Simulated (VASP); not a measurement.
# Sc (P6_3/mmc) in VASP: notebook

Sc is run at these levels: PBE, BLYP; tasks: single point.

Everything below comes from runs of VASP 6.6.1. Logs are shortened: lines on timing, memory, paths and dates and some standing lists are left out, and cuts for length are marked.

## Step 1: The cell of the first run

It takes space group P6_3/mmc (No. 194, hexagonal). The conventional cell has a = 3.309 Å, b = 3.309 Å, c = 5.273 Å, α = 90.00°, β = 90.00°, γ = 120.00°. Within 4.3 Å of Sc (site symmetry -6m2) lie 12 Sc at 3.26 to 3.31 Å.

## Step 2: Single point, PBE

File INCAR:

```
ALGO = Normal ; EDIFF = 1E-6
ENCUT = 500 ; GGA = PE
GGA_COMPAT = F ; ISIF = 2
ISMEAR = 1 ; LASPH = T
LCHARG = F ; LREAL = F
LWAVE = F ; NBANDS = 18
NELM = 120 ; PREC = Accurate
SIGMA = 0.05
```

File KPOINTS:

```
k-points
0
Gamma
  9 9 5
```

File POSCAR:

```
Sc
1.0
    3.3090000000      0.0000000000      0.0000000000
   -1.6545000000      2.8656780600      0.0000000000
    0.0000000000      0.0000000000      5.2733000000
Sc
2
Direct
    0.3333333333      0.6666666667      0.2500000000
    0.6666666667      0.3333333333      0.7500000000
```

Potentials or basis: VASP PAW PBE potentials, release 64 (Sc_sv).

Command:

```bash
$ cat potpaw_PBE.64/Sc_sv/POTCAR > POTCAR
$ mpirun -np 1 vasp_std > vasp.out
```

OUTCAR:

```text
EDIFF = 1E-6
   ENCUT = 500
   GGA = PE
   ISIF = 2
   ISMEAR = 1
   LASPH = T
   LREAL = F
   NELM = 120
   PREC = Accurate

 ion  position               nearest neighbor table
   1  0.333  0.667  0.250-   2 3.26   2 3.26   2 3.26   2 3.26   2 3.26   2 3.26
   2  0.667  0.333  0.750-   1 3.26   1 3.26   1 3.26   1 3.26   1 3.26   1 3.26

  LATTYP: Found a hexagonal cell.
 ALAT       =     3.3090000000
 C/A-ratio  =     1.5936234512

  Lattice vectors:

 A1 = (   3.3090000000,   0.0000000000,   0.0000000000)
 A2 = (  -1.6545000000,   2.8656780600,   0.0000000000)
 A3 = (   0.0000000000,   0.0000000000,   5.2733000000)

Analysis of symmetry for initial positions (statically):
=====================================================================
 Subroutine PRICEL returns:
 Original cell was already a primitive cell.

 Routine SETGRP: Setting up the symmetry group for a
 hexagonal supercell.

 Subroutine GETGRP returns: Found 24 space group operations
 (whereof 12 operations were pure point group operations)
 out of a pool of 24 trial point group operations.

The static configuration has the point symmetry D_3d.
 The point group associated with its full space group is D_6h.

Analysis of symmetry for dynamics (positions and initial velocities):
=====================================================================
 Subroutine PRICEL returns:
 Original cell was already a primitive cell.

 Routine SETGRP: Setting up the symmetry group for a
 hexagonal supercell.

 Subroutine GETGRP returns: Found 24 space group operations
 (whereof 12 operations were pure point group operations)
 out of a pool of 24 trial point group operations.

The dynamic configuration has the point symmetry D_3d.
 The point group associated with its full space group is D_6h.

 Subroutine INISYM returns: Found 24 space group operations
 (whereof 12 operations are pure point group operations),
 and found     1 'primitive' translations

----------------------------------------------------------------------------------------

                                     Primitive cell

  volume of cell :      50.0042

  direct lattice vectors                    reciprocal lattice vectors
     3.309000000  0.000000000  0.000000000     0.302206105  0.174478776  0.000000000
    -1.654500000  2.865678060  0.000000000     0.000000000  0.348957552  0.000000000
     0.000000000  0.000000000  5.273300000     0.000000000  0.000000000  0.189634574

  length of vectors
     3.309000000  3.308999999  5.273300000     0.348957552  0.348957552  0.189634574

  position of ions in fractional coordinates (direct lattice)
     0.333333333  0.666666667  0.250000000
     0.666666667  0.333333333  0.750000000

  ion indices of the primitive-cell ions
   primitive index   ion index
                 1           1
                 2           2

----------------------------------------------------------------------------------------

 KPOINTS: k-points

Automatic generation of k-mesh.
 Grid dimensions read from file:
 generate k-points for:    9    9    5

 Generating k-lattice:

  Cartesian coordinates                     Fractional coordinates (reciprocal lattice)
     0.033578456  0.019386531  0.000000000     0.111111111 -0.000000000  0.000000000
     0.000000000  0.038773061  0.000000000     0.000000000  0.111111111  0.000000000
     0.000000000  0.000000000  0.037926915     0.000000000  0.000000000  0.200000000

  Length of vectors
     0.038773061  0.038773061  0.037926915

  Shift w.r.t. Gamma in fractional coordinates (k-lattice)
     0.000000000  0.000000000  0.000000000

 Subroutine IBZKPT returns following result:
 ===========================================

 Found     36 irreducible k-points:

 Following reciprocal coordinates:
            Coordinates               Weight
  0.000000  0.000000  0.000000      1.000000
  0.111111 -0.000000  0.000000      6.000000
  0.222222  0.000000  0.000000      6.000000
  0.333333  0.000000  0.000000      6.000000
  0.444444  0.000000  0.000000      6.000000
  0.111111  0.111111  0.000000      6.000000
[... 16 lines left out ...]
  0.333333  0.222222  0.200000     24.000000
  0.333333  0.333333  0.200000      4.000000
 [... further k-points ...]
   k-points           NKPTS =     36   k-points in BZ     NKDIM =     36   number of bands    NBANDS=     18
   number of dos      NEDOS =    301   number of ions     NIONS =      2
   total plane-waves  NPLWV =  23040
   dimension x,y,z NGX =    24 NGY =   24 NGZ =   40
   dimension x,y,z NGXF=    48 NGYF=   48 NGZF=   80
   ions per type =               2
   NGX,Y,Z   is equivalent  to a cutoff of  12.06, 12.06, 12.61 a.u.
   NGXF,Y,Z  is equivalent  to a cutoff of  24.12, 24.12, 25.22 a.u.
 SYSTEM =  unknown system
   PREC   = accura    normal or accurate (medium, high low for compatibility)
   ISTART =      0    job   : 0-new  1-cont  2-samecut
   ICHARG =      2    charge: 1-file 2-atom 10-const
   ISPIN  =      1    spin polarized calculation?
   LNONCOLLINEAR =      F non collinear calculations
   LSORBIT =      F    spin-orbit coupling
   LASPH  =      T    aspherical Exc in radial PAW
   ENCUT  =  500.0 eV  36.75 Ry    6.06 a.u.   6.03  6.03  9.61*2*pi/ulx,y,z
   NELM   =    120;   NELMIN=  2; NELMDL= -5     # of ELM steps
   EDIFF  = 0.1E-05   stopping-criterion for ELM
   LREAL  =      F    real-space projection
   EDIFFG = 0.1E-04   stopping-criterion for IOM
   NSW    =      0    number of steps for IOM
   IBRION =     -1    ionic relax: 0-MD 1-quasi-New 2-CG
   NFREE  =      0    steps in history (QN), initial steepest desc. (CG)
   ISIF   =      2    stress and relaxation
   ISYM   =      2    0-nonsym 1-usesym 2-fastsym
   POTIM  = 0.5000    time-step for ionic-motion
   TEBEG  =    0.0;   TEEND  =   0.0 temperature during run
   PSTRESS=    0.0 pullay stress
   NELECT =      22.0000    total number of electrons
   NUPDOWN=      -1.0000    fix difference up-down
   EMIN   =  10.00;   EMAX   =-10.00  energy-range for DOS
   EFERMI =   0.00;   METHOD = LEGACY
   ISMEAR =     1;   SIGMA  =   0.05  broadening in eV -4-tet -1-fermi 0-gaus
   EFERMI_NEDOS =   21; number of points for ismear=-14 and -15
   IALGO  =     38    algorithm
   IMIX   =      4    mixing-type and parameters
     AMIX     =   0.40;   BMIX     =  1.00
     AMIX_MAG =   1.60;   BMIX_MAG =  1.00
  volume/ion in A,a.u.               =      25.00       168.72
  Fermi-wavevector in a.u.,A,eV,Ry     =   1.245127  2.352948 21.093660  1.550340
  Thomas-Fermi vector in A             =   2.379363
   LORBIT       =      0    0 simple, 1 ext, 2 COOP (PROOUT), +10 PAW based schemes
   GGA     = PE    functional components
   LHFCALC =     F    Hartree Fock is set to
   AEXX    =    0.0000 exact exchange contribution
   IVDW    =     0    specifies the selected vdW correction
   LEPSILON=     F    determine dielectric tensor
   LRPA    =     F    only Hartree local field effects (RPA)
 non-spin polarized calculation
 Methfessel and Paxton  Order N= 1 SIGMA  =   0.05
  energy-cutoff  :      500.00
  volume of cell :       50.00
 maximum number of plane-waves:      1290
   NGX = 13   NGY = 13   NGZ = 19

 number of electron      22.0000007 magnetization

 Free energy of the ion-electron system (eV)
  ---------------------------------------------------
  ext. energy  EPLUGINS =         0.00000000
  ---------------------------------------------------
  free energy    TOTEN  =       -12.49016286 eV

  energy without entropy =      -12.48919834  energy(sigma->0) =      -12.48984135

 E-fermi :   3.5912     XC(G=0):  -9.8221

 val. band max:        3.5869883406   @ k =   0.3333   0.1111   0.4000
 cond. band min:       3.5990727681   @ k =   0.4444   0.1111   0.4000
 fundamental gap:      0.0120844275
 Fermi energy:         3.5912418754

 k-point     1 :       0.0000    0.0000    0.0000
  band No.  band energies     occupation
      1     -45.8667      2.00000
      2     -45.8057      2.00000
      3     -24.6709      2.00000
      4     -24.3495      2.00000
      5     -24.3495      2.00000
      6     -24.2931      2.00000
[... 10 lines left out ...]
     17       5.9559      0.00000
     18       5.9559      0.00000

 k-point     2 :       0.1111   -0.0000    0.0000
  band No.  band energies     occupation
      1     -45.8612      2.00000
      2     -45.8035      2.00000
      3     -24.6560      2.00000
      4     -24.3802      2.00000
      5     -24.3596      2.00000
      6     -24.3251      2.00000
[... 10 lines left out ...]
     17       5.7669      0.00000
     18       5.8032      0.00000

 k-point     3 :       0.2222    0.0000    0.0000
  band No.  band energies     occupation
      1     -45.8468      2.00000
      2     -45.7983      2.00000
      3     -24.6149      2.00000
      4     -24.4587      2.00000
      5     -24.4036      2.00000
      6     -24.3842      2.00000
[... 10 lines left out ...]
     17       6.0191      0.00000
     18       6.2404      0.00000

 k-point     4 :       0.3333    0.0000    0.0000
  band No.  band energies     occupation
      1     -45.8289      2.00000
      2     -45.7939      2.00000
      3     -24.5589      2.00000
      4     -24.5491      2.00000
      5     -24.4893      2.00000
      6     -24.4109      2.00000
[... 10 lines left out ...]
     17       6.6715      0.00000
     18       6.8636      0.00000

 k-point     5 :       0.4444    0.0000    0.0000
  band No.  band energies     occupation
      1     -45.8152      2.00000
      2     -45.7930      2.00000
      3     -24.6084      2.00000
      4     -24.5434      2.00000
      5     -24.5093      2.00000
      6     -24.4279      2.00000
[... 10 lines left out ...]
     17       7.4058      0.00000
     18       7.5454      0.00000

 k-point     6 :       0.1111    0.1111    0.0000
  band No.  band energies     occupation
      1     -45.8513      2.00000
      2     -45.7998      2.00000
      3     -24.6279      2.00000
      4     -24.4262      2.00000
      5     -24.4023      2.00000
      6     -24.3575      2.00000
[... 10 lines left out ...]
     17       5.7865      0.00000
     18       6.1559      0.00000

 k-point     7 :       0.2222    0.1111    0.0000
  band No.  band energies     occupation
      1     -45.8350      2.00000
      2     -45.7951      2.00000
      3     -24.5789      2.00000
      4     -24.5036      2.00000
      5     -24.4700      2.00000
      6     -24.3971      2.00000
[... 10 lines left out ...]
     17       6.4561      0.00000
     18       6.7943      0.00000

 k-point     8 :       0.3333    0.1111    0.0000
  band No.  band energies     occupation
      1     -45.8188      2.00000
      2     -45.7929      2.00000
      3     -24.5778      2.00000
      4     -24.5231      2.00000
      5     -24.5217      2.00000
      6     -24.4331      2.00000
[... 10 lines left out ...]
     17       7.1175      0.00000
     18       7.4490      0.00000
[... 229 lines left out ...]
     17       6.5963      0.00000
     18       6.7265      0.00000

 k-point    20 :       0.3333    0.1111    0.2000
  band No.  band energies     occupation
      1     -45.8163      2.00000
      2     -45.7953      2.00000
      3     -24.6055      2.00000
      4     -24.5516      2.00000
      5     -24.4725      2.00000
      6     -24.4250      2.00000
[... 10 lines left out ...]
     17       7.0566      0.00000
     18       7.2260      0.00000

 k-point    21 :       0.4444    0.1111    0.2000
  band No.  band energies     occupation
      1     -45.8092      2.00000
      2     -45.7951      2.00000
      3     -24.6268      2.00000
      4     -24.5708      2.00000
      5     -24.4690      2.00000
      6     -24.4243      2.00000
[... 10 lines left out ...]
     17       7.2357      0.00000
     18       7.4353      0.00000

 k-point    22 :       0.2222    0.2222    0.2000
  band No.  band energies     occupation
      1     -45.8175      2.00000
      2     -45.7955      2.00000
      3     -24.5783      2.00000
      4     -24.5497      2.00000
      5     -24.4587      2.00000
      6     -24.4442      2.00000
[... 10 lines left out ...]
     17       6.9732      0.00000
     18       7.2501      0.00000

 k-point    23 :       0.3333    0.2222    0.2000
  band No.  band energies     occupation
      1     -45.8064      2.00000
      2     -45.7953      2.00000
      3     -24.5914      2.00000
      4     -24.5568      2.00000
      5     -24.4950      2.00000
      6     -24.4323      2.00000
[... 10 lines left out ...]
     17       6.9819      0.00000
     18       7.4220      0.00000

 k-point    24 :       0.3333    0.3333    0.2000
  band No.  band energies     occupation
      1     -45.7989      2.00000
      2     -45.7989      2.00000
      3     -24.5531      2.00000
      4     -24.5463      2.00000
      5     -24.5463      2.00000
      6     -24.4528      2.00000
[... 10 lines left out ...]
     17       7.1319      0.00000
     18       7.1319      0.00000

 [... further k-points ...]

------------------------ aborting loop because EDIFF is reached ----------------------------------------

  FORCE on cell =-STRESS in cart. coord.  units (eV):
  Direction    XX          YY          ZZ          XY          YZ          ZX
  --------------------------------------------------------------------------------------
  -------------------------------------------------------------------------------------
  Total       -0.0502902     -0.0502902     -0.5456945      0.0000000     -0.0000000      0.0000000
  in kB       -1.6113409     -1.6113409    -17.4845125      0.0000000     -0.0000000      0.0000000
  external PRESSURE =      -6.9023981 kB  Pullay stress =       0.0000000 kB

 VOLUME and BASIS-vectors are now :
 -----------------------------------------------------------------------------
  energy-cutoff  :      500.00
  volume of cell :       50.00
      direct lattice vectors                 reciprocal lattice vectors
     3.309000000  0.000000000  0.000000000     0.302206105  0.174478776  0.000000000
    -1.654500000  2.865678060  0.000000000     0.000000000  0.348957552  0.000000000
     0.000000000  0.000000000  5.273300000     0.000000000  0.000000000  0.189634574

 POSITION                                       TOTAL-FORCE (eV/Angst)
 -----------------------------------------------------------------------------------
     -0.00000      1.91045      1.31832         0.000000     -0.000000      0.000000
      1.65450      0.95523      3.95498        -0.000000      0.000000      0.000000
 -----------------------------------------------------------------------------------
    total drift:                                0.000000     -0.000000      0.000000

  FREE ENERGIE OF THE ION-ELECTRON SYSTEM (eV)
  ---------------------------------------------------
  free  energy   TOTEN  =       -12.4901628581 eV

  energy  without entropy=      -12.4891983437  energy(sigma->0) =      -12.48984135
```

Wall time 36 s (1 thread of Intel Xeon 8481C, shared host); peak memory 0.17 GiB.

What came out:

```yaml
Free_energy: -12.4902 eV
Pressure: -0.7 GPa
Band_gap_on_the_k_mesh: zero (bands 11 and 12 overlap by 1.11 eV)
```

Stress tensor (GPa, compression positive):
```
-0.16  0.00  0.00
 0.00 -0.16  0.00
 0.00  0.00 -1.75
```

Levels at points of the mesh, in eV from the Fermi level:
| k point | band 8 | band 9 | band 10 | band 11 | band 12 | band 13 | band 14 | band 15 |
| --- | --- | --- | --- | --- | --- | --- | --- | --- |
| (0.00, 0.00, 0.00) | -27.87 | -5.10 | -1.65 | 0.43 | 1.60 | 1.60 | 1.71 | 2.00 |

## Step 3: Single point, BLYP

File INCAR:

```
SYSTEM = Sc
PREC = Accurate
ENCUT = 500
EDIFF = 1E-6
ISMEAR = 1
SIGMA = 0.05
LREAL = .False.
LASPH = .True.
NELM = 120
ALGO = Normal
ISIF = 2
LWAVE = .False.
LCHARG = .False.
GGA = B5
ALDAX = 1.0
AGGAX = 1.0
AGGAC = 1.0
ALDAC = 0.0
NBANDS = 18
GGA_COMPAT = .False.
```

File KPOINTS:

```
Automatic mesh
0
Gamma
  9 9 5
  0 0 0
```

POSCAR is that of step 2.

Potentials or basis: VASP PAW PBE potentials, release 64 (Sc_sv).

Command:

```bash
$ cat potpaw_PBE.64/Sc_sv/POTCAR > POTCAR
$ mpirun -np 1 vasp_std > vasp.out
```

Run time: 33 s. Hardware: 1 thread of Intel Xeon 8481C, shared host; peak memory 0.17 GiB.

Results (log left out):

```
Free energy            : -10.6574 eV
Pressure               : 0.0 GPa
Band gap on the k mesh : zero (bands 11 and 12 overlap by 1.12 eV)
```

Stress tensor (GPa, compression positive):
```
 0.63  0.00  0.00
 0.00  0.63  0.00
 0.00  0.00 -1.39
```

Levels at points of the mesh, in eV from the Fermi level:
| k point | band 9 | band 10 | band 11 | band 12 | band 13 | band 14 |
| --- | --- | --- | --- | --- | --- | --- |
| (0.00, 0.00, 0.00) | -4.98 | -1.64 | 0.59 | 1.50 | 1.50 | 1.61 |

Caveat: the PAW data sets were made with another functional, which shifts forces and pressure a little.
